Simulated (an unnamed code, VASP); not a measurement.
# Al4W4C3: VASP beside the unnamed code

File INCAR:

```
PREC = Accurate
ENCUT = 520
EDIFF = 1E-6
ISMEAR = 1
SIGMA = 0.1
LREAL = F
LASPH = T
NELM = 120
ALGO = Normal
ISIF = 2
LWAVE = F
LCHARG = F
LDIPOL = T
IDIPOL = 3
DIPOL = 0.5 0.5 0.468
GGA = PE
IVDW = 12
NBANDS = 51
GGA_COMPAT = F
NELMDL = -8
```

Contents of KPOINTS:

```
Automatic mesh
0
Gamma
  15 15 1
```

File POSCAR:

```
Al4W4C3
1.0
    1.4602435473      2.5292160153      0.0000000000
   -2.9204870946      0.0000000000      0.0000000000
    0.0000000000      0.0000000000     29.5828597695
W C Al
4 3 4
Direct
    0.0000000000      0.0000000000      0.2028201481
    0.0000000000      0.0000000000      0.2974407543
    0.0000000000      0.0000000000      0.3936958892
    0.0000000000      0.0000000000      0.4893199822
    0.6666666667      0.3333333333      0.2487559455
    0.6666666667      0.3333333333      0.3458256877
    0.6666666667      0.3333333333      0.4427020801
    0.6666666667      0.3333333333      0.5647851605
    0.3333333333      0.6666666667      0.6436497698
    0.0000000000      0.0000000000      0.7202749414
    0.6666666667      0.3333333333      0.7986062861
```

Input for the unnamed code:

```yaml
crystal:
  lattice:
    - [1.4602435473, 2.5292160153, 0.0]
    - [-2.9204870946, 0.0, 0.0]
    - [0.0, 0.0, 29.5828597695]
  atoms:
    - { symbol: W, position: [0.0, 0.0, 0.2028201481] }
    - { symbol: C, position: [0.6666666667, 0.3333333333, 0.2487559455] }
    - { symbol: W, position: [0.0, 0.0, 0.2974407543] }
    - { symbol: C, position: [0.6666666667, 0.3333333333, 0.3458256877] }
    - { symbol: W, position: [0.0, 0.0, 0.3936958892] }
    - { symbol: C, position: [0.6666666667, 0.3333333333, 0.4427020801] }
    - { symbol: W, position: [0.0, 0.0, 0.4893199822] }
    - { symbol: Al, position: [0.6666666667, 0.3333333333, 0.5647851605] }
    - { symbol: Al, position: [0.3333333333, 0.6666666667, 0.6436497698] }
    - { symbol: Al, position: [0.0, 0.0, 0.7202749414] }
    - { symbol: Al, position: [0.6666666667, 0.3333333333, 0.7986062861] }
basis:
  ecutwfc: 420
kpoints:
  mp_grid: { grid: [15, 15, 1] }
hamiltonian:
  xc: pbe
  dispersion: d3bj
  pseudopotentials: { kind: paw, paw: { folder: soft_1 } }
scf:
  occupations: { method: methfessel_paxton, width: 0.1 }
  n_extra_bands: 12
  max_iter: 160
output:
  forces: true
  eigenvalues: true
  write_density: true
  write_potential: true
  elf: true
  volumetric_format: npy
efield:
  axis: 3
  dipole_correction: true
```

Alike in both runs: task single point; functional PBE; dispersion D3(BJ); k mesh 15 × 15 × 1; occupations methfessel-paxton of order 1, width 0.1 eV; no spin polarisation.

```csv
,VASP,unnamed code
version,VASP 6.6.1,unnamed code
potentials or method,"VASP PAW PBE potentials, release 64 (W_sv, C, Al)","scalar-relativistic, plane waves, PAW"
plane-wave cutoff (eV),520,420
valence electrons in the cell,80,80
```

The unnamed code gave:

* gap on the k mesh at the Fermi level (eV): none
* rms of the force components (eV/Å): 0.039

Q: Which values does VASP return?

A: gap on the k mesh at the Fermi level (eV): none; rms of the force components (eV/Å): 0.032.

A gap of «none» marks a metal or a gap that the smearing closes. The unnamed code's warnings: vacuum density over bound, xc potential rough in thin density.

Spin-orbit coupling is off throughout.

How long it took:

- unnamed code: 14 s of wall time on 4 threads of an Intel Xeon Platinum 8259CL (Skylake/Cascade Lake), started by `dft run input.yaml --threads 4 --pin off --max-ram 10240MiB --backend cpu --events-out ev --progress --plain --runs-dir out`.

Each run was timed once on a host shared with other jobs, which can slow it. A run may also have computed things that aren't shown. The unnamed code was a development build.
